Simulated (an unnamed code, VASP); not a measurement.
**InSb: VASP beside the unnamed code**

File INCAR:

```
PREC = Accurate ; ENCUT = 520
EDIFF = 1E-6 ; ISMEAR = -1
SIGMA = 0.08 ; LREAL = False
LASPH = True ; NELM = 100
ALGO = Normal ; ISIF = 2
LWAVE = False ; LCHARG = False
GGA = PE ; NBANDS = 26
```

Contents of KPOINTS:

```
regular mesh
0
Gamma
  6 6 11
```

POSCAR

```
InSb
1.0
    5.4641400000      0.0000000000      0.0000000000
    0.0000000000      5.8262400000      0.0000000000
    0.0000000000      0.0000000000      3.0630000000
In Sb
2 2
Direct
    0.0000000000      0.0000000000      0.0000000000
    0.5000000000      0.5000000000      0.0000000000
    0.5000000000      0.0000000000      0.8350000000
    0.0000000000      0.5000000000      0.1650000000
```

Input for the unnamed code:

```yaml
crystal:
  lattice:
    - [5.46414, 0.0, 0.0]
    - [0.0, 5.82624, 0.0]
    - [0.0, 0.0, 3.063]
  atoms:
    - { symbol: In, position: [0.0, 0.0, 0.0] }
    - { symbol: In, position: [0.5, 0.5, 0.0] }
    - { symbol: Sb, position: [0.5, 0.0, 0.835] }
    - { symbol: Sb, position: [0.0, 0.5, 0.165] }
kpoints:
  mp_grid: { grid: [6, 6, 11] }
  band_path:
    path:
      - [0.0, 0.0, 0.0]
      - [0.5, 0.0, 0.0]
      - [0.5, 0.5, 0.0]
      - [0.0, 0.5, 0.0]
      - [0.0, 0.0, 0.0]
      - [0.0, 0.0, 0.5]
      - [0.5, 0.0, 0.5]
      - [0.5, 0.5, 0.5]
      - [0.0, 0.5, 0.5]
    npoints: 5
scf:
  occupations: { method: fermi_dirac, width: 0.08 }
hamiltonian:
  xc: pbe
  pseudopotentials: { kind: all_electron, lapw: { basis_error: 0.001 } }
output:
  forces: true
  stress: true
  eigenvalues: true
```

Change from the starting cell: equal xx and yy strain of +2 %.

Alike in both runs: task single point; functional PBE; k mesh 6 × 6 × 11; occupations fermi-dirac, width 0.08 eV; no spin polarisation.

|  | VASP | unnamed code |
| --- | --- | --- |
| version | VASP 6.6.1 | unnamed code |
| potentials or method | VASP PAW PBE potentials, release 64 (In_d, Sb), cutoff 520 eV | all-electron LAPW, scalar-relativistic |

|  | VASP | unnamed code | unnamed code less VASP |
| --- | --- | --- | --- |
| pressure (GPa) | 13.0 | 13.0 | +0.02 |
| traceless stress, the component that is largest in VASP (GPa) | 9.21 | 9.23 | +0.012 |
| rms of the force components (eV/Å) | 0.247 | 0.247 | -0.0002 |

Atom by atom the forces differ by 0.001 eV/Å (rms over components). The unnamed code ran all-electron here, and VASP with PAW potentials.

Spin-orbit coupling is off throughout.

Time and hardware:

|  | VASP | unnamed code |
| --- | --- | --- |
| wall time | not given | 157 s |
| run on | 1 core | 1 thread |
| processor | AMD EPYC 9R45 (Zen 5) | Arm Neoverse V1 |
| launch command | `mpirun -np 1 vasp_std > vasp.out` | `dft run input.yaml --threads 1 --pin off --max-ram 4096MiB --backend cpu --events-out ev --progress --plain --runs-dir out` |

Each time is that of a single run on a shared host, so it is rough. A time includes anything else that the run computed. The unnamed code was a development build.
